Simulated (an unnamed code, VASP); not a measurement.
**Ti11B24: VASP beside the unnamed code**

INCAR

```
SYSTEM = Ti11B24
PREC = Accurate ; ENCUT = 420
EDIFF = 1E-6 ; ISMEAR = 1
SIGMA = 0.1 ; LREAL = Auto
LASPH = .True. ; NELM = 120
ALGO = Normal ; ISIF = 2
LWAVE = .False. ; LCHARG = .False.
GGA = PS ; NBANDS = 125
GGA_COMPAT = .False.
```

The input KPOINTS:

```
regular mesh
0
Gamma
  3 2 2
  0 0 0
```

POSCAR

```
Ti11B24
1.0
    6.0635047200      0.0000000600      0.0000000000
   -4.5476286100      7.8767236400      0.0000000000
    0.0000000000      0.0000000000      6.4483601600
Ti B
11 24
Direct
   -0.0028026000     -0.0014895100      0.0002750900
   -0.0010663400     -0.0003264400      0.5002758700
    0.0033092800      0.3345987700      0.0002737500
    0.0015296400      0.3334145300      0.5002595000
    0.0001856700      0.6665189500      0.0002656700
    0.0001903600      0.6665289600      0.5002701900
    0.5032298700      0.0011447700      0.0002921900
    0.4994859200     -0.0027840000      0.5003005500
    0.4971960200      0.3319097100      0.0002718000
    0.5009702900      0.3358424600      0.5002622700
    0.5002076600      0.6665267900      0.0002616300
    0.1670852300      0.2226658700      0.2498257600
    0.3332643600      0.1105840500      0.2505540800
    0.1670761200      0.2226691000      0.7507485500
    0.3332774600      0.1105997300      0.7499827800
    0.1679866500      0.5560141900      0.2507168900
    0.3345773500      0.4456210200      0.2517696200
    0.1680120400      0.5560136900      0.7498691400
    0.3345461500      0.4455728900      0.7487903000
    0.1660048200      0.8878252600      0.2498880300
    0.3338196700      0.7767709300      0.2507756500
    0.1659883900      0.8878199400      0.7506555500
    0.3338093500      0.7767647700      0.7497522000
    0.6671670500      0.2224767800      0.2506094100
    0.8333709100      0.1103940100      0.2498043400
    0.6671822300      0.2224808400      0.7499920500
    0.8333768500      0.1103977700      0.7507386200
    0.6666288600      0.5563017300      0.2508246000
    0.8344503000      0.4452345700      0.2498510100
    0.6666227400      0.5563003300      0.7497870100
    0.8344665000      0.4452517200      0.7506214100
    0.6659016100      0.8874564400      0.2517730200
    0.8324910800      0.7770682400      0.2506703500
    0.6659057600      0.8874781400      0.7488041900
    0.8324578200      0.7770576500      0.7498449600
```

Input for the unnamed code:

```yaml
crystal:
  lattice:
    - [6.06350472, 6.0e-08, 0.0]
    - [-4.54762861, 7.87672364, 0.0]
    - [0.0, 0.0, 6.44836016]
  atoms:
    - { symbol: Ti, position: [-0.0028026, -0.00148951, 0.00027509] }
    - { symbol: B, position: [0.16708523, 0.22266587, 0.24982576] }
    - { symbol: B, position: [0.33326436, 0.11058405, 0.25055408] }
    - { symbol: Ti, position: [-0.00106634, -0.00032644, 0.50027587] }
    - { symbol: B, position: [0.16707612, 0.2226691, 0.75074855] }
    - { symbol: B, position: [0.33327746, 0.11059973, 0.74998278] }
    - { symbol: Ti, position: [0.00330928, 0.33459877, 0.00027375] }
    - { symbol: B, position: [0.16798665, 0.55601419, 0.25071689] }
    - { symbol: B, position: [0.33457735, 0.44562102, 0.25176962] }
    - { symbol: Ti, position: [0.00152964, 0.33341453, 0.5002595] }
    - { symbol: B, position: [0.16801204, 0.55601369, 0.74986914] }
    - { symbol: B, position: [0.33454615, 0.44557289, 0.7487903] }
    - { symbol: Ti, position: [0.00018567, 0.66651895, 0.00026567] }
    - { symbol: B, position: [0.16600482, 0.88782526, 0.24988803] }
    - { symbol: B, position: [0.33381967, 0.77677093, 0.25077565] }
    - { symbol: Ti, position: [0.00019036, 0.66652896, 0.50027019] }
    - { symbol: B, position: [0.16598839, 0.88781994, 0.75065555] }
    - { symbol: B, position: [0.33380935, 0.77676477, 0.7497522] }
    - { symbol: Ti, position: [0.50322987, 0.00114477, 0.00029219] }
    - { symbol: B, position: [0.66716705, 0.22247678, 0.25060941] }
    - { symbol: B, position: [0.83337091, 0.11039401, 0.24980434] }
    - { symbol: Ti, position: [0.49948592, -0.002784, 0.50030055] }
    - { symbol: B, position: [0.66718223, 0.22248084, 0.74999205] }
    - { symbol: B, position: [0.83337685, 0.11039777, 0.75073862] }
    - { symbol: Ti, position: [0.49719602, 0.33190971, 0.0002718] }
    - { symbol: B, position: [0.66662886, 0.55630173, 0.2508246] }
    - { symbol: B, position: [0.8344503, 0.44523457, 0.24985101] }
    - { symbol: Ti, position: [0.50097029, 0.33584246, 0.50026227] }
    - { symbol: B, position: [0.66662274, 0.55630033, 0.74978701] }
    - { symbol: B, position: [0.8344665, 0.44525172, 0.75062141] }
    - { symbol: Ti, position: [0.50020766, 0.66652679, 0.00026163] }
    - { symbol: B, position: [0.66590161, 0.88745644, 0.25177302] }
    - { symbol: B, position: [0.83249108, 0.77706824, 0.25067035] }
    - { symbol: B, position: [0.66590576, 0.88747814, 0.74880419] }
    - { symbol: B, position: [0.83245782, 0.77705765, 0.74984496] }
basis:
  ecutwfc: 420
  xc_grid: 2
hamiltonian:
  xc: pbesol
  pseudopotentials: { kind: paw, paw: { folder: soft_1 } }
kpoints:
  mp_grid: { grid: [3, 2, 2] }
scf:
  occupations: { method: methfessel_paxton, width: 0.1 }
  max_iter: 190
output:
  forces: true
  eigenvalues: true
checkpoint:
  write: "../q0.start.pbesol.run"
  compress: false
  write_wavefunctions: false
  write_every: 100000
```

Alike in both runs: task single point; functional PBEsol; k mesh 3 × 2 × 2; occupations methfessel-paxton of order 1, width 0.1 eV; no spin polarisation.

|  | VASP | unnamed code |
| --- | --- | --- |
| version | VASP 6.6.1 | unnamed code |
| potentials or method | VASP PAW PBE potentials, release 64 (Ti_sv, B) | plane-wave PAW DFT |
| plane-wave cutoff (eV) | 420 | 420 |
| valence electrons in the cell | 204 | 204 |

VASP gave:

```
rms of the force components (eV/Å) : 0.017
```

Which values does the unnamed code return?

rms of the force components (eV/Å): 0.019.

VASP's potentials were made for PBE, not for PBEsol, and the unnamed code warns of the same on its side. With one functional, cell and mesh, what is left measures potentials, basis and numerics.

The k mesh is coarse, so the values compare programs but aren't converged.

Time and hardware:

|  | VASP | unnamed code |
| --- | --- | --- |
| wall time | not given | 5.8 s |
| run on | 1 core | 8 threads |
| processor | virtual AMD Turin | Intel Xeon Platinum 8259CL (Skylake/Cascade Lake) |
| launch command | `mpirun -np 1 vasp_std > vasp.out` | `dft run input.yaml --threads 8 --pin off --max-ram 18841MiB --backend cpu --events-out ev --progress --plain --runs-dir out` |

Each run was timed once on a host shared with other jobs, which can slow it. A run may also have computed things that aren't shown. The unnamed code was a development build. These times show the scale of the cost.
